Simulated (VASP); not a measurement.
# CO2 (P-3m1) in VASP: relaxation of cell and atoms with PBEsol

Aim: the relaxation of cell and atoms of CO2 with PBEsol.

Program: VASP 6.6.1. These are calculated values, not measurements. Logs are shortened: lines on timing, memory, paths and dates and some standing lists are left out, and cuts for length are marked.

## (1) The cell of the first run

The structure is trigonal, space group P-3m1 (No. 164). The conventional cell has a = 2.345 Å, b = 2.345 Å, c = 5.476 Å, α = 90.00°, β = 90.00°, γ = 120.00°. C (site symmetry -3m) has 6 O at 1.61 Å within 2.1 Å. O (site symmetry 3m) has 3 C at 1.61 Å within 2.1 Å.

## (2) Relaxation of cell and atoms, PBEsol

INCAR

```
SYSTEM = CO2
PREC     = Accurate       ! precision mode
ENCUT    = 1340           ! plane-wave cutoff, eV
EDIFF    = 1E-7           ! SCF threshold, eV
ISMEAR   = -1             ! smearing method
SIGMA    = 0.02           ! smearing width, eV
LREAL    = .FALSE.        ! projectors in reciprocal space
LASPH    = .TRUE.         ! aspherical terms in the spheres
NELM     = 120            ! most SCF steps
ALGO     = Normal         ! electronic algorithm
ISIF     = 3              ! what is computed and relaxed
LWAVE    = .FALSE.        ! write WAVECAR
LCHARG   = .FALSE.        ! write CHGCAR
GGA      = PS             ! functional
IBRION   = 2              ! ionic algorithm
NSW      = 60             ! ionic steps
EDIFFG   = -0.02          ! ionic threshold
GGA_COMPAT= .FALSE.      
NELMIN   = 4
```

KPOINTS

```
regular mesh
0
G
  11 11 4
  0 0 0
```

POSCAR

```
CO2
1.0
    2.3454505839      0.0000000000      0.0000000000
   -1.1727252920      2.0312197890      0.0000000000
    0.0000000000      0.0000000000      5.4763013968
C O
1 2
Direct
    0.0000000000      0.0000000000      0.0000000000
    0.3333333333      0.6666666667      0.1596461879
    0.6666666667      0.3333333333      0.8403538121
```

Potentials or basis: VASP PAW PBE potentials, release 64 (C_h, O_h).

Run with:

```console
$ cat potpaw_PBE.64/C_h/POTCAR potpaw_PBE.64/O_h/POTCAR > POTCAR
$ mpirun -np 1 vasp_std > vasp.out
```

OUTCAR:

```text
SYSTEM = CO2
   PREC = Accurate
   ENCUT = 1340
   EDIFF = 1E-7
   ISMEAR = -1
   LREAL = .FALSE.
   LASPH = .TRUE.
   NELM = 120
   ISIF = 3
   GGA = PS
   IBRION = 2
   NSW = 60
   EDIFFG = -0.02
   NELMIN = 4

 ion  position               nearest neighbor table
   1  0.000  0.000  0.000-
   2  0.333  0.667  0.160-
   3  0.667  0.333  0.840-

  LATTYP: Found a hexagonal cell.
 ALAT       =     2.3454505839
 C/A-ratio  =     2.3348611283

  Lattice vectors:

 A1 = (   2.3454505839,   0.0000000000,   0.0000000000)
 A2 = (  -1.1727252920,   2.0312197890,   0.0000000000)
 A3 = (   0.0000000000,   0.0000000000,   5.4763013968)

Analysis of symmetry for initial positions (statically):
=====================================================================
 Subroutine PRICEL returns:
 Original cell was already a primitive cell.

 Routine SETGRP: Setting up the symmetry group for a
 hexagonal supercell.

 Subroutine GETGRP returns: Found 12 space group operations
 (whereof 12 operations were pure point group operations)
 out of a pool of 24 trial point group operations.

The static configuration has the point symmetry D_3d.

Analysis of symmetry for dynamics (positions and initial velocities):
=====================================================================
 Subroutine PRICEL returns:
 Original cell was already a primitive cell.

 Routine SETGRP: Setting up the symmetry group for a
 hexagonal supercell.

 Subroutine GETGRP returns: Found 12 space group operations
 (whereof 12 operations were pure point group operations)
 out of a pool of 24 trial point group operations.

The dynamic configuration has the point symmetry D_3d.

 Subroutine INISYM returns: Found 12 space group operations
 (whereof 12 operations are pure point group operations),
 and found     1 'primitive' translations

----------------------------------------------------------------------------------------

                                     Primitive cell

  volume of cell :      26.0898

  direct lattice vectors                    reciprocal lattice vectors
     2.345450584  0.000000000  0.000000000     0.426357309  0.246157507  0.000000000
    -1.172725292  2.031219789  0.000000000     0.000000000  0.492315015  0.000000000
     0.000000000  0.000000000  5.476301397     0.000000000  0.000000000  0.182604997

  length of vectors
[... 88 lines left out ...]
   IBRION =      2    ionic relax: 0-MD 1-quasi-New 2-CG
   NFREE  =      1    steps in history (QN), initial steepest desc. (CG)
   ISIF   =      3    stress and relaxation
   ISYM   =      2    0-nonsym 1-usesym 2-fastsym
   POTIM  = 0.5000    time-step for ionic-motion
   TEBEG  =    0.0;   TEEND  =   0.0 temperature during run
   PSTRESS=    0.0 pullay stress
   NELECT =      16.0000    total number of electrons
   NUPDOWN=      -1.0000    fix difference up-down
   EMIN   =  10.00;   EMAX   =-10.00  energy-range for DOS
   EFERMI =   0.00;   METHOD = LEGACY
   ISMEAR =    -1;   SIGMA  =   0.02  broadening in eV -4-tet -1-fermi 0-gaus
   EFERMI_NEDOS =   21; number of points for ismear=-14 and -15
   IALGO  =     38    algorithm
   IMIX   =      4    mixing-type and parameters
     AMIX     =   0.40;   BMIX     =  1.00
     AMIX_MAG =   1.60;   BMIX_MAG =  1.00
  volume/ion in A,a.u.               =       8.70        58.69
  Fermi-wavevector in a.u.,A,eV,Ry     =   1.390885  2.628392 26.321312  1.934562
  Thomas-Fermi vector in A             =   2.514777
   LORBIT       =      0    0 simple, 1 ext, 2 COOP (PROOUT), +10 PAW based schemes
   GGA     = PS    functional components
   LHFCALC =     F    Hartree Fock is set to
   AEXX    =    0.0000 exact exchange contribution
   IVDW    =     0    specifies the selected vdW correction
   LEPSILON=     F    determine dielectric tensor
   LRPA    =     F    only Hartree local field effects (RPA)
 conjugate gradient relaxation of ions
 non-spin polarized calculation
  energy-cutoff  :     1340.00
  volume of cell :       26.09
 maximum number of plane-waves:      2922
   NGX = 13   NGY = 13   NGZ = 33

 number of electron      16.0000001 magnetization

 Free energy of the ion-electron system (eV)
  ---------------------------------------------------
  ext. energy  EPLUGINS =         0.00000000
  ---------------------------------------------------
  free energy    TOTEN  =       -19.41108892 eV

  energy without entropy =      -19.41108892  energy(sigma->0) =      -19.41108892

 E-fermi :   2.4793     XC(G=0): -10.2920

 val. band max:        2.0564294549   @ k =   0.1818   0.0000   0.0000
 cond. band min:       6.8753822337   @ k =   0.4545  -0.0000   0.2500
 fundamental gap:      4.8189527788
 Fermi energy:         2.4792707788

 k-point     1 :       0.0000    0.0000    0.0000
  band No.  band energies     occupation
      1     -22.6622      2.00000
      2     -17.1107      2.00000
      3      -4.7895      2.00000
      4       0.3561      2.00000
      5       0.3561      2.00000
      6       0.9790      2.00000
      7       1.5804      2.00000
      8       1.5804      2.00000
      9       8.4442      0.00000
     10       8.4810      0.00000
     11       9.3145      0.00000
     12       9.3145      0.00000
[... 331 lines left out ...]
 k-point    24 :       0.3636    0.0000    0.2500
  band No.  band energies     occupation
      1     -19.4280      2.00000
      2     -15.4226      2.00000
      3      -8.4837      2.00000
      4      -5.4595      2.00000
      5      -3.1178      2.00000
      6      -1.6947      2.00000
      7       1.4599      2.00000
      8       1.7665      2.00000
      9       7.1778      0.00000
     10      10.5728      0.00000
     11      11.7111      0.00000
     12      12.8618      0.00000

 [... further k-points ...]
[... 5 lines left out ...]
  --------------------------------------------------------------------------------------
  -------------------------------------------------------------------------------------
  Total       -0.0184029     -0.0184029     -0.0560705      0.0000000     -0.0000000      0.0000000
  in kB       -1.1301229     -1.1301229     -3.4432957      0.0000000     -0.0000000      0.0000000
  external PRESSURE =      -1.9011805 kB  Pullay stress =       0.0000000 kB

 VOLUME and BASIS-vectors are now :
 -----------------------------------------------------------------------------
  energy-cutoff  :     1340.00
  volume of cell :       26.09
      direct lattice vectors                 reciprocal lattice vectors
     2.345450584  0.000000000  0.000000000     0.426357309  0.246157507  0.000000000
    -1.172725292  2.031219789  0.000000000     0.000000000  0.492315015  0.000000000
     0.000000000  0.000000000  5.476301397     0.000000000  0.000000000  0.182604997

 POSITION                                       TOTAL-FORCE (eV/Angst)
 -----------------------------------------------------------------------------------
      0.00000      0.00000      0.00000         0.000000      0.000000      0.000000
     -0.00000      1.35415      0.87427         0.000000     -0.000000      0.010665
      1.17273      0.67707      4.60203        -0.000000      0.000000     -0.010665
 -----------------------------------------------------------------------------------
    total drift:                               -0.000000     -0.000000      0.000000

  FREE ENERGIE OF THE ION-ELECTRON SYSTEM (eV)
  ---------------------------------------------------
  free  energy   TOTEN  =       -19.4110889193 eV

  energy  without entropy=      -19.4110889193  energy(sigma->0) =      -19.41108892

 reached required accuracy - stopping structural energy minimisation
```

It took 74 s on 1 thread of Intel Xeon 6975P-C (Granite Rapids), shared host; peak memory 0.25 GiB.

Results:

* Free energy: -19.4111 eV
* Pressure after relaxing: -0.2 GPa
* Largest force after relaxing: 0.011 eV/Å
* Band gap on the k mesh: 4.82 eV (least direct gap 5.24 eV)

Forces in eV/Å, atoms in the order of the input:
```
C    0.000  0.000  0.000
O    0.000  0.000  0.011
O    0.000  0.000 -0.011
```

Stress tensor (GPa, compression positive):
```
-0.11  0.00  0.00
 0.00 -0.11  0.00
 0.00  0.00 -0.34
```

Final structure:
```
C O
1.0
     2.34545    0.00000    0.00000
    -1.17273    2.03122    0.00000
     0.00000    0.00000    5.47630
C O
1 2
Direct
  0.00000 0.00000 0.00000
  0.33333 0.66667 0.15965
  0.66667 0.33333 0.84035
```

Levels at points of the mesh, in eV from the valence-band top:
```
           k point  band 5  band 6  band 7  band 8  band 9  band 10  band 11  band 12
(0.00, 0.00, 0.00)   -1.70   -1.08   -0.48   -0.48    6.39     6.42     7.26     7.26
(0.00, 0.00, 0.50)   -1.70   -1.50   -0.48   -0.48    6.38     6.91     7.26     7.26
```

Caveat: the relaxation stopped at its first step, so nothing moved; the PAW data sets were made with another functional, which shifts forces and pressure a little; this functional lacks dispersion, which binds layers or chains, so the pressure and a relaxed spacing across them are unreliable.
